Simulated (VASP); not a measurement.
Set up this calculation in VASP 6.6.1, as the native input.

```yaml
Task: single point
Functional: PBE
Dispersion: D3(BJ)
Potentials_or_basis: VASP PAW PBE potentials, release 64 (W_sv, Se)
Cutoff: 520 eV
k_mesh: 9 × 9 × 4
Occupations: gaussian, width 0.05 eV
Spin: no spin polarisation
Dipole_correction: no
Further_INCAR_settings: ALGO = Normal; EDIFF = 1e-06; NBANDS = 20
```

The structure of WSe2 lies in POSCAR:

```
WSe2
1.0
    2.7489374886      0.0000000000      0.0000000000
   -1.3744687443      3.2325551193      0.0000000000
    0.0000000000      0.0000000000      7.1688500340
W Se
1 2
Direct
    0.0000000000      0.0000000000      0.0000000000
    0.3333333333      0.6666666667      0.2405528385
    0.3333333333      0.6666666667      0.7594471615
```

This cell differs from its parent crystal: strain +e along x and -e along y -0.1500, strain +e along z and -e/2 along x and y +0.0233.

One way to write it, as run:

INCAR

```
  PREC = Accurate
  ENCUT = 520
  EDIFF = 1E-6
  ISMEAR = 0
  SIGMA = 0.05
  LREAL = False
  LASPH = True
  NELM = 80
  ALGO = Normal
  ISIF = 2
  LWAVE = False
  LCHARG = False
  GGA = PE
  IVDW = 12
  NBANDS = 20
```

KPOINTS

```
Automatic mesh
0
Gamma
  9 9 4
```

Potentials or basis: VASP PAW PBE potentials, release 64 (W_sv, Se).

Run with:

```bash
$ cat potpaw_PBE.64/W_sv/POTCAR potpaw_PBE.64/Se/POTCAR > POTCAR
$ mpirun -np 1 vasp_std > vasp.out
```

Results of the run:

The pressure is 11.6 GPa. The largest force is 1.376 eV/Å and the band gap on the k mesh is zero (bands 13 and 14 overlap by 0.90 eV). The dispersion energy per atom is -0.443 eV.

Caveat: the cell differs from its parent crystal (strain +e along x and -e along y -0.1500, strain +e along z and -e/2 along x and y +0.0233); the stress differs along the axes, from -13 to 47 GPa; spin-orbit coupling is left out, which moves the levels of the heavy elements; forces of over 1 eV/Å act on the atoms, so gaps and moduli don't describe the material at rest.

It took 53 s on 1 thread of AMD EPYC 7R13 Processor (Zen 3) (shared host), peak memory 0.22 GiB.
